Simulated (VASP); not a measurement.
A run of VASP 6.6.1 is set up as follows.

File POSCAR:

```
Ru
1.0
    2.7272635589      0.0000000000      0.0000000000
   -1.3636317795      2.3618795249      0.0000000000
    0.0000000000      0.0000000000      8.7536010728
Ru
4
Direct
    0.0000000000      0.0000000000      0.0000000000
    0.0000000000      0.0000000000      0.5000000000
    0.3333333333      0.6666666667      0.2500000000
    0.6666666667      0.3333333333      0.7500000000
```

Contents of INCAR.step1:

```
SYSTEM = Ru
ALGO = Normal
EDIFF = 1E-5
ENCUT = 620
GGA = PE
GGA_COMPAT = .FALSE.
ISMEAR = -1
LASPH = .TRUE.
LCHARG = .FALSE.
LREAL = .FALSE.
LWAVE = .TRUE.
NBANDS = 40
NELM = 120
PREC = Accurate
SIGMA = 0.1
```

The input INCAR.step2:

```
SYSTEM = Ru
ALGO = Normal
EDIFF = 1E-6
ENCUT = 620
GGA_COMPAT = .FALSE.
ISIF = 2
ISMEAR = -1
ISTART = 1
LASPH = .TRUE.
LCHARG = .TRUE.
LELF = .TRUE.
LMIXTAU = .TRUE.
LREAL = .FALSE.
LVHAR = .TRUE.
LWAVE = .FALSE.
METAGGA = R2SCAN
NBANDS = 40
NELM = 120
PREC = Accurate
SIGMA = 0.1
```

The input KPOINTS:

```
k-points
0
G
  15 15 4
  0 0 0
```

Potentials or basis: VASP PAW PBE potentials, release 64 (Ru_sv).

Command:

```console
$ cat potpaw_PBE.64/Ru_sv/POTCAR > POTCAR
$ cp INCAR.step1 INCAR
$ mpirun -np 1 vasp_std > vasp.out
$ cp INCAR.step2 INCAR
$ mpirun -np 1 vasp_std > vasp.out
```

Predict the band gap on the k mesh.

zero (bands 32 and 33 overlap by 2.74 eV).

Estimate the pressure.

-11.9 GPa.

Stress tensor (GPa, compression positive):
```
-12.11   0.00   0.00
  0.00 -12.11   0.00
  0.00   0.00 -11.39
```

Caveat: the cell stands under tension; the PAW data sets were made with another functional, which shifts forces and pressure a little.

The r2SCAN single point behind this (4 atoms in its input) took 12 min (wall time) on one MPI rank of Intel Xeon Platinum 8259CL (Skylake/Cascade Lake). The host was shared with other jobs.
